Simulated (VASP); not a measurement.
# Sr (P6_3/mmc) in VASP: a series of runs

Runs on Sr. Level: r2SCAN. Tasks: single point.

All numbers are computed with VASP 6.6.1; they aren't measurements. Logs are shortened: lines on timing, memory, paths and dates and some standing lists are left out, and cuts for length are marked.

## (1) The cell of the first run

It takes space group P6_3/mmc (No. 194, hexagonal). The conventional cell has a = 4.245 Å, b = 4.245 Å, c = 7.261 Å, α = 90.00°, β = 90.00°, γ = 120.00°. Within 5.6 Å of Sr (site symmetry -6m2) lie 12 Sr at 4.25 to 4.38 Å.

This isn't the form of Sr at room conditions, which is fcc.

## (2) Single point, r2SCAN (strain -0.015 along x and y, +0.030 along z)

The input, POSCAR:

```
Sr
1.0
    4.2453502174      0.0000000000      0.0000000000
   -2.1226751087      3.6765811362      0.0000000000
    0.0000000000      0.0000000000      7.2615000000
Sr
2
Direct
    0.3333333333      0.6666666667      0.2500000000
    0.6666666667      0.3333333333      0.7500000000
```

The input, INCAR.step1:

```
PREC = Accurate
ENCUT = 520
ISMEAR = 0
SIGMA = 0.15
LREAL = False
LASPH = True
NELM = 80
NBANDS = 17
GGA = PE
ALGO = Normal
EDIFF = 1E-4
LWAVE = True
LCHARG = False
```

The input, INCAR.step2:

```
PREC = Accurate
ENCUT = 520
EDIFF = 1E-7
ISMEAR = 0
SIGMA = 0.15
LREAL = False
LASPH = True
NELM = 80
ALGO = Normal
ISIF = 2
LWAVE = False
LCHARG = True
METAGGA = R2SCAN
LMIXTAU = True
LELF = True
LVHAR = True
NBANDS = 17
ISTART = 1
```

The input, KPOINTS:

```
Automatic mesh
0
Gamma
  12 12 8
```

Potentials or basis: VASP PAW PBE potentials, release 64 (Sr_sv).

On the command line:

```bash
$ cat potpaw_PBE.64/Sr_sv/POTCAR > POTCAR
$ cp INCAR.step1 INCAR
$ mpirun -np 1 vasp_std > vasp.out
$ cp INCAR.step2 INCAR
$ mpirun -np 1 vasp_std > vasp.out
```

OUTCAR:

```text
PREC = Accurate
   ENCUT = 520
   EDIFF = 1E-7
   ISMEAR = 0
   LREAL = False
   LASPH = True
   NELM = 80
   ISIF = 2
   METAGGA = R2SCAN
   ISTART = 1

 ion  position               nearest neighbor table
   1  0.333  0.667  0.250-   2 4.38   2 4.38   2 4.38   2 4.38   2 4.38   2 4.38
   2  0.667  0.333  0.750-   1 4.38   1 4.38   1 4.38   1 4.38   1 4.38   1 4.38

  LATTYP: Found a hexagonal cell.
 ALAT       =     4.2453502174
 C/A-ratio  =     1.7104595918

  Lattice vectors:

 A1 = (   4.2453502174,   0.0000000000,   0.0000000000)
 A2 = (  -2.1226751087,   3.6765811362,   0.0000000000)
 A3 = (   0.0000000000,   0.0000000000,   7.2615000000)

Analysis of symmetry for initial positions (statically):
=====================================================================
 Subroutine PRICEL returns:
 Original cell was already a primitive cell.

 Routine SETGRP: Setting up the symmetry group for a
 hexagonal supercell.

 Subroutine GETGRP returns: Found 24 space group operations
 (whereof 12 operations were pure point group operations)
 out of a pool of 24 trial point group operations.

The static configuration has the point symmetry D_3d.
 The point group associated with its full space group is D_6h.

Analysis of symmetry for dynamics (positions and initial velocities):
=====================================================================
 Subroutine PRICEL returns:
 Original cell was already a primitive cell.

 Routine SETGRP: Setting up the symmetry group for a
 hexagonal supercell.

 Subroutine GETGRP returns: Found 24 space group operations
 (whereof 12 operations were pure point group operations)
 out of a pool of 24 trial point group operations.

The dynamic configuration has the point symmetry D_3d.
 The point group associated with its full space group is D_6h.

 Subroutine INISYM returns: Found 24 space group operations
 (whereof 12 operations are pure point group operations),
 and found     1 'primitive' translations

----------------------------------------------------------------------------------------

                                     Primitive cell

  volume of cell :     113.3402

  direct lattice vectors                    reciprocal lattice vectors
     4.245350217  0.000000000  0.000000000     0.235551827  0.135995911  0.000000000
    -2.122675109  3.676581136  0.000000000     0.000000000  0.271991821  0.000000000
     0.000000000  0.000000000  7.261500000     0.000000000  0.000000000  0.137712594

  length of vectors
     4.245350217  4.245350217  7.261500000     0.271991821  0.271991821  0.137712594

  position of ions in fractional coordinates (direct lattice)
     0.333333333  0.666666667  0.250000000
     0.666666667  0.333333333  0.750000000

  ion indices of the primitive-cell ions
   primitive index   ion index
                 1           1
                 2           2

----------------------------------------------------------------------------------------

 KPOINTS: Automatic mesh

Automatic generation of k-mesh.
 Grid dimensions read from file:
 generate k-points for:   12   12    8

 Generating k-lattice:

  Cartesian coordinates                     Fractional coordinates (reciprocal lattice)
     0.019629319  0.011332993  0.000000000     0.083333333  0.000000000  0.000000000
     0.000000000  0.022665985  0.000000000     0.000000000  0.083333333  0.000000000
     0.000000000  0.000000000  0.017214074     0.000000000  0.000000000  0.125000000

  Length of vectors
     0.022665985  0.022665985  0.017214074

  Shift w.r.t. Gamma in fractional coordinates (k-lattice)
     0.000000000  0.000000000  0.000000000

 Subroutine IBZKPT returns following result:
 ===========================================

 Found     95 irreducible k-points:

 Following reciprocal coordinates:
            Coordinates               Weight
  0.000000  0.000000  0.000000      1.000000
  0.083333  0.000000  0.000000      6.000000
  0.166667 -0.000000  0.000000      6.000000
  0.250000 -0.000000  0.000000      6.000000
  0.333333  0.000000  0.000000      6.000000
  0.416667  0.000000  0.000000      6.000000
[... 16 lines left out ...]
  0.250000 -0.000000  0.125000     12.000000
  0.333333  0.000000  0.125000     12.000000
 [... further k-points ...]
   k-points           NKPTS =     95   k-points in BZ     NKDIM =     95   number of bands    NBANDS=     17
   number of dos      NEDOS =    301   number of ions     NIONS =      2
   total plane-waves  NPLWV =  55296
   dimension x,y,z NGX =    32 NGY =   32 NGZ =   54
   dimension x,y,z NGXF=    64 NGYF=   64 NGZF=  108
   ions per type =               2
   NGX,Y,Z   is equivalent  to a cutoff of  12.53, 12.53, 12.36 a.u.
   NGXF,Y,Z  is equivalent  to a cutoff of  25.06, 25.06, 24.73 a.u.
 SYSTEM =  unknown system
   PREC   = accura    normal or accurate (medium, high low for compatibility)
   ISTART =      1    job   : 0-new  1-cont  2-samecut
   ICHARG =      0    charge: 1-file 2-atom 10-const
   ISPIN  =      1    spin polarized calculation?
   LNONCOLLINEAR =      F non collinear calculations
   LSORBIT =      F    spin-orbit coupling
   LASPH  =      T    aspherical Exc in radial PAW
   ENCUT  =  520.0 eV  38.22 Ry    6.18 a.u.   7.89  7.89 13.50*2*pi/ulx,y,z
   NELM   =     80;   NELMIN=  2; NELMDL=  0     # of ELM steps
   EDIFF  = 0.1E-06   stopping-criterion for ELM
   LREAL  =      F    real-space projection
   EDIFFG = 0.1E-05   stopping-criterion for IOM
   NSW    =      0    number of steps for IOM
   IBRION =     -1    ionic relax: 0-MD 1-quasi-New 2-CG
   NFREE  =      0    steps in history (QN), initial steepest desc. (CG)
   ISIF   =      2    stress and relaxation
   ISYM   =      2    0-nonsym 1-usesym 2-fastsym
   POTIM  = 0.5000    time-step for ionic-motion
   TEBEG  =    0.0;   TEEND  =   0.0 temperature during run
   PSTRESS=    0.0 pullay stress
   NELECT =      20.0000    total number of electrons
   NUPDOWN=      -1.0000    fix difference up-down
   EMIN   =  10.00;   EMAX   =-10.00  energy-range for DOS
   EFERMI =   0.00;   METHOD = LEGACY
   ISMEAR =     0;   SIGMA  =   0.15  broadening in eV -4-tet -1-fermi 0-gaus
   EFERMI_NEDOS =   21; number of points for ismear=-14 and -15
   IALGO  =     38    algorithm
   IMIX   =      4    mixing-type and parameters
     AMIX     =   0.40;   BMIX     =  1.00
     AMIX_MAG =   1.60;   BMIX_MAG =  1.00
  volume/ion in A,a.u.               =      56.67       382.43
  Fermi-wavevector in a.u.,A,eV,Ry     =   0.918241  1.735224 11.471985  0.843167
  Thomas-Fermi vector in A             =   2.043301
   LORBIT       =      0    0 simple, 1 ext, 2 COOP (PROOUT), +10 PAW based schemes
   METAGGA = R2SCAN    functional components
   LHFCALC =     F    Hartree Fock is set to
   AEXX    =    0.0000 exact exchange contribution
   IVDW    =     0    specifies the selected vdW correction
   LEPSILON=     F    determine dielectric tensor
   LRPA    =     F    only Hartree local field effects (RPA)
 non-spin polarized calculation
 Gauss-broadening in eV      SIGMA  =   0.15
  energy-cutoff  :      520.00
  volume of cell :      113.34
 maximum number of plane-waves:      3087
 NGX is ok and might be reduce to    32

 number of electron      20.0000000 magnetization

 Free energy of the ion-electron system (eV)
  ---------------------------------------------------
  ext. energy  EPLUGINS =         0.00000000
  ---------------------------------------------------
  free energy    TOTEN  =       -30.19559667 eV

  energy without entropy =      -30.16925534  energy(sigma->0) =      -30.18242601

 E-fermi :   1.5199     XC(G=0):  -7.6989

 val. band max:        1.5031095218   @ k =   0.0833   0.0000   0.1250
 cond. band min:       1.5222012680   @ k =   0.2500   0.1667   0.0000
 fundamental gap:      0.0190917462
 Fermi energy:         1.5199107613

 k-point     1 :       0.0000    0.0000    0.0000
  band No.  band energies     occupation
      1     -36.5760      2.00000
      2     -36.5653      2.00000
      3     -17.9958      2.00000
      4     -17.8606      2.00000
      5     -17.8606      2.00000
      6     -17.8416      2.00000
[... 9 lines left out ...]
     16       4.5398      0.00000
     17       5.2656      0.00000

 k-point     2 :       0.0833    0.0000    0.0000
  band No.  band energies     occupation
      1     -36.5751      2.00000
      2     -36.5648      2.00000
      3     -17.9917      2.00000
      4     -17.8717      2.00000
      5     -17.8639      2.00000
      6     -17.8529      2.00000
[... 9 lines left out ...]
     16       4.6414      0.00000
     17       5.0290      0.00000

 k-point     3 :       0.1667   -0.0000    0.0000
  band No.  band energies     occupation
      1     -36.5726      2.00000
      2     -36.5633      2.00000
      3     -17.9802      2.00000
      4     -17.9018      2.00000
      5     -17.8833      2.00000
      6     -17.8724      2.00000
[... 9 lines left out ...]
     16       4.5439      0.00000
     17       4.8737      0.00000

 k-point     4 :       0.2500   -0.0000    0.0000
  band No.  band energies     occupation
      1     -36.5692      2.00000
      2     -36.5613      2.00000
      3     -17.9631      2.00000
      4     -17.9431      2.00000
      5     -17.9239      2.00000
      6     -17.8838      2.00000
[... 9 lines left out ...]
     16       4.7265      0.00000
     17       4.9996      0.00000
[... 343 lines left out ...]
      1     -36.5723      2.00000
      2     -36.5636      2.00000
      3     -17.9758      2.00000
      4     -17.9003      2.00000
      5     -17.8855      2.00000
      6     -17.8715      2.00000
[... 9 lines left out ...]
     16       4.7932      0.00000
     17       4.8258      0.00000

 k-point    23 :       0.2500   -0.0000    0.1250
  band No.  band energies     occupation
      1     -36.5689      2.00000
      2     -36.5616      2.00000
      3     -17.9644      2.00000
      4     -17.9373      2.00000
      5     -17.9255      2.00000
      6     -17.8828      2.00000
[... 9 lines left out ...]
     16       4.8473      0.00000
     17       5.0064      0.00000

 k-point    24 :       0.3333    0.0000    0.1250
  band No.  band energies     occupation
      1     -36.5654      2.00000
      2     -36.5597      2.00000
      3     -17.9875      2.00000
      4     -17.9666      2.00000
      5     -17.9354      2.00000
      6     -17.8939      2.00000
[... 9 lines left out ...]
     16       5.1819      0.00000
     17       5.5619      0.00000

 [... further k-points ...]

------------------------ aborting loop because EDIFF is reached ----------------------------------------

  FORCE on cell =-STRESS in cart. coord.  units (eV):
  Direction    XX          YY          ZZ          XY          YZ          ZX
  --------------------------------------------------------------------------------------
  -------------------------------------------------------------------------------------
  Total        0.2833885      0.2833885     -0.3566560      0.0000000      0.0000000      0.0000000
  in kB        4.0059796      4.0059796     -5.0416902      0.0000000      0.0000000      0.0000000
  external PRESSURE =       0.9900897 kB  Pullay stress =       0.0000000 kB

 VOLUME and BASIS-vectors are now :
 -----------------------------------------------------------------------------
  energy-cutoff  :      520.00
  volume of cell :      113.34
      direct lattice vectors                 reciprocal lattice vectors
     4.245350217  0.000000000  0.000000000     0.235551827  0.135995911  0.000000000
    -2.122675109  3.676581136  0.000000000     0.000000000  0.271991821  0.000000000
     0.000000000  0.000000000  7.261500000     0.000000000  0.000000000  0.137712594

 POSITION                                       TOTAL-FORCE (eV/Angst)
 -----------------------------------------------------------------------------------
     -0.00000      2.45105      1.81537        -0.000000     -0.000000      0.000000
      2.12268      1.22553      5.44613         0.000000      0.000000      0.000000
 -----------------------------------------------------------------------------------
    total drift:                               -0.000000      0.000000     -0.000000

  FREE ENERGIE OF THE ION-ELECTRON SYSTEM (eV)
  ---------------------------------------------------
  free  energy   TOTEN  =       -30.1955966729 eV

  energy  without entropy=      -30.1692553389  energy(sigma->0) =      -30.18242601
```

Wall time 7.2 min (1 thread of AMD EPYC 9R45 (Zen 5), shared host); peak memory 0.31 GiB.

What came out:

| Property | Result |
| --- | --- |
| Free energy | -30.1956 eV |
| Pressure | 0.1 GPa |
| Band gap on the k mesh | zero (bands 10 and 11 overlap by 0.47 eV) |

Caveat: the cell differs from its parent crystal (strain -0.015 along x and y, +0.030 along z); the PAW data sets were made with another functional, which shifts forces and pressure a little.

## (3) Single point, r2SCAN (strain -0.030 along x and y, +0.015 along z)

The input, POSCAR:

```
Sr
1.0
    4.1807002141      0.0000000000      0.0000000000
   -2.0903501071      3.6205925910      0.0000000000
    0.0000000000      0.0000000000      7.1557500000
Sr
2
Direct
    0.3333333333      0.6666666667      0.2500000000
    0.6666666667      0.3333333333      0.7500000000
```

The input, INCAR.step1:

```
PREC = Accurate
ENCUT = 520
ISMEAR = 0
SIGMA = 0.15
LREAL = F
LASPH = T
NELM = 100
NBANDS = 17
GGA = PE
ALGO = Normal
EDIFF = 1E-4
LWAVE = T
LCHARG = F
```

The input, INCAR.step2:

```
PREC = Accurate
ENCUT = 520
EDIFF = 1E-6
ISMEAR = 0
SIGMA = 0.15
LREAL = F
LASPH = T
NELM = 100
ALGO = Normal
ISIF = 2
LWAVE = F
LCHARG = F
METAGGA = R2SCAN
LMIXTAU = T
NBANDS = 17
ISTART = 1
```

KPOINTS is that of step 2.

Potentials or basis: VASP PAW PBE potentials, release 64 (Sr_sv).

On the command line:

```bash
$ cat potpaw_PBE.64/Sr_sv/POTCAR > POTCAR
$ cp INCAR.step1 INCAR
$ mpirun -np 1 vasp_std > vasp.out
$ cp INCAR.step2 INCAR
$ mpirun -np 1 vasp_std > vasp.out
```

It took 8.7 min on 1 thread of Oxide Virtual Turin-like, shared host; peak memory 0.3 GiB.

The run converged. Its results:

```yaml
Free_energy: -30.1829 eV
Pressure: 0.7 GPa
Band_gap_on_the_k_mesh: zero (bands 10 and 11 overlap by 0.45 eV)
```

Stress tensor (GPa, compression positive):
```
1.01 0.00 0.00
0.00 1.01 0.00
0.00 0.00 0.05
```

Levels at points of the mesh, in eV from the Fermi level:
| k point | band 8 | band 9 | band 10 | band 11 | band 12 | band 13 |
| --- | --- | --- | --- | --- | --- | --- |
| (0.00, 0.00, 0.00) | -19.25 | -3.88 | -1.23 | -0.22 | 2.41 | 2.70 |
| (0.50, 0.00, 0.00) | -19.29 | -1.04 | -0.54 | 0.06 | 0.35 | 1.35 |
| (0.00, 0.00, 0.50) | -19.27 | -2.93 | -2.93 | 1.28 | 1.28 | 2.73 |
| (0.50, 0.00, 0.50) | -19.30 | -0.77 | -0.77 | 0.25 | 0.25 | 1.46 |

Caveat: the cell differs from its parent crystal (strain -0.030 along x and y, +0.015 along z); the PAW data sets were made with another functional, which shifts forces and pressure a little.

## (4) Single point, r2SCAN (strain -0.015 along x and y, -0.015 along z)

The input, POSCAR:

```
Sr
1.0
    4.2453502174      0.0000000000      0.0000000000
   -2.1226751087      3.6765811362      0.0000000000
    0.0000000000      0.0000000000      6.9442500000
Sr
2
Direct
    0.3333333333      0.6666666667      0.2500000000
    0.6666666667      0.3333333333      0.7500000000
```

The input, INCAR.step1:

```
SYSTEM = Sr
PREC = Accurate
ENCUT = 520
ISMEAR = 0
SIGMA = 0.15
LREAL = .FALSE.
LASPH = .TRUE.
NELM = 100
NBANDS = 17
GGA = PE
ALGO = Normal
EDIFF = 1E-4
LWAVE = .TRUE.
LCHARG = .FALSE.
```

The input, INCAR.step2:

```
SYSTEM = Sr
PREC = Accurate
ENCUT = 520
EDIFF = 1E-7
ISMEAR = 0
SIGMA = 0.15
LREAL = .FALSE.
LASPH = .TRUE.
NELM = 100
ALGO = Normal
ISIF = 2
LWAVE = .FALSE.
LCHARG = .FALSE.
METAGGA = R2SCAN
LMIXTAU = .TRUE.
NBANDS = 17
ISTART = 1
```

The input, KPOINTS:

```
Automatic mesh
0
G
  12 12 8
  0 0 0
```

On the command line:

```bash
$ cat potpaw_PBE.64/Sr_sv/POTCAR > POTCAR
$ cp INCAR.step1 INCAR
$ mpirun -np 1 vasp_std > vasp.out
$ cp INCAR.step2 INCAR
$ mpirun -np 1 vasp_std > vasp.out
```

Wall time 10 min (1 thread of Oxide Virtual Turin-like, shared host); peak memory 0.3 GiB.

Results (log left out):

```yaml
Free_energy: -30.1900 eV
Pressure: 0.7 GPa
Band_gap_on_the_k_mesh: zero (bands 10 and 11 overlap by 0.37 eV)
```

Stress tensor (GPa, compression positive):
```
0.62 0.00 0.00
0.00 0.62 0.00
0.00 0.00 0.88
```

Levels at points of the mesh, in eV from the Fermi level:
| k point | band 8 | band 9 | band 10 | band 11 | band 12 | band 13 |
| --- | --- | --- | --- | --- | --- | --- |
| (0.00, 0.00, 0.00) | -19.26 | -3.90 | -1.12 | -0.06 | 2.62 | 2.62 |
| (0.50, 0.00, 0.00) | -19.30 | -1.13 | -0.62 | 0.08 | 0.30 | 1.43 |
| (0.00, 0.00, 0.50) | -19.29 | -2.89 | -2.89 | 1.44 | 1.44 | 2.62 |
| (0.50, 0.00, 0.50) | -19.32 | -0.80 | -0.80 | 0.20 | 0.20 | 1.51 |

Caveat: the cell differs from its parent crystal (strain -0.015 along x and y, -0.015 along z); the PAW data sets were made with another functional, which shifts forces and pressure a little.

[end of part 1 of 2]

The gap in the log of VASP goes by the Fermi energy; the results here count the filled bands.